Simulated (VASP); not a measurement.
## Ge: relaxation of the atoms with PBEsol

Crystal: Ge.

```
CELL_PARAMETERS angstrom
-0.05771 2.88574 5.11566
2.63050 -0.05261 5.11566
2.57278 2.83313 0.00000
ATOMIC_POSITIONS crystal
Ge 0.72649 0.27351 0.72649
Ge 0.27351 0.72649 0.27351
Ge 0.21813 0.21813 0.78187
Ge 0.78187 0.78187 0.21813
```

| Property | Result |
| --- | --- |
| Program | VASP 6.6.1 |
| Task | relaxation of the atoms |
| Functional | PBEsol |
| Potentials or basis | VASP PAW PBE potentials, release 64 (Ge_d) |
| Cutoff | 520 eV |
| k mesh | 6 × 6 × 6 |
| Occupations | fermi-dirac, width 0.05 eV |
| Spin | no spin polarisation |
| Dipole correction | no |
| Further INCAR settings | ALGO = Fast; EDIFF = 1e-06; IBRION = 2; EDIFFG = -0.01; NSW = 60 |

The energy gained by relaxing is 0.1 meV/atom and the ionic steps are 10. The pressure after relaxing is -3.2 GPa, the largest force after relaxing is 0.005 eV/Å and the band gap on the k mesh is zero (bands 28 and 29 overlap by 3.25 eV).

Forces on the atoms (eV/Å):
```
Ge   0.000 -0.005  0.000
Ge   0.000  0.005  0.000
Ge   0.000  0.000  0.001
Ge   0.000  0.000 -0.001
```

Stress tensor (GPa, compression positive):
```
-1.54  2.24  0.00
 2.24 -3.62  0.00
 0.00  0.00 -4.55
```

Step by step:
| step | energy change (eV) | largest force (eV/Å) | pressure (GPa) |
| --- | --- | --- | --- |
| 1 | 0.0000 | 0.0359 | -3.30 |
| 2 | -0.0001 | 0.0207 | -3.23 |
| 3 | -0.0002 | 0.0196 | -3.23 |
| 4 | -0.0003 | 0.0230 | -3.24 |
| 5 | -0.0003 | 0.0227 | -3.22 |
| 6 | -0.0003 | 0.0187 | -3.24 |
| 7 | -0.0003 | 0.0218 | -3.21 |
| 8 | -0.0003 | 0.0189 | -3.24 |
| 9 | -0.0004 | 0.0149 | -3.23 |
| 10 | -0.0006 | 0.0054 | -3.24 |

Final structure:
```
CELL_PARAMETERS angstrom
-0.05771 2.88574 5.11566
2.63050 -0.05261 5.11566
2.57278 2.83313 0.00000
ATOMIC_POSITIONS crystal
Ge 0.72684 0.27316 0.72824
Ge 0.27316 0.72684 0.27176
Ge 0.21928 0.21928 0.78072
Ge 0.78072 0.78072 0.21928
```

Levels at points of the mesh, in eV from the Fermi level:
```tsv
k point	band 26	band 27	band 28	band 29	band 30	band 31
(0.00, 0.00, 0.00)	-2.51	-2.06	-1.82	-1.41	2.95	3.68
(0.50, 0.00, 0.00)	-1.64	-0.61	0.99	1.15	1.21	2.55
(0.50, 0.50, 0.00)	-1.84	-0.22	0.50	0.97	1.12	1.98
(0.00, 0.00, 0.50)	-1.67	-0.92	0.54	0.78	1.02	2.01
(0.50, 0.00, 0.50)	-4.14	-3.18	-2.69	-1.24	-0.85	3.57
(0.00, 0.50, 0.50)	-5.26	-3.51	-2.07	-1.88	2.78	3.73
```

Wall time 19 min on 1 thread of Oxide Virtual Turin-like Processor (shared host), peak memory 0.29 GiB.

Caveat: the PAW data sets were made with another functional, which shifts forces and pressure a little.
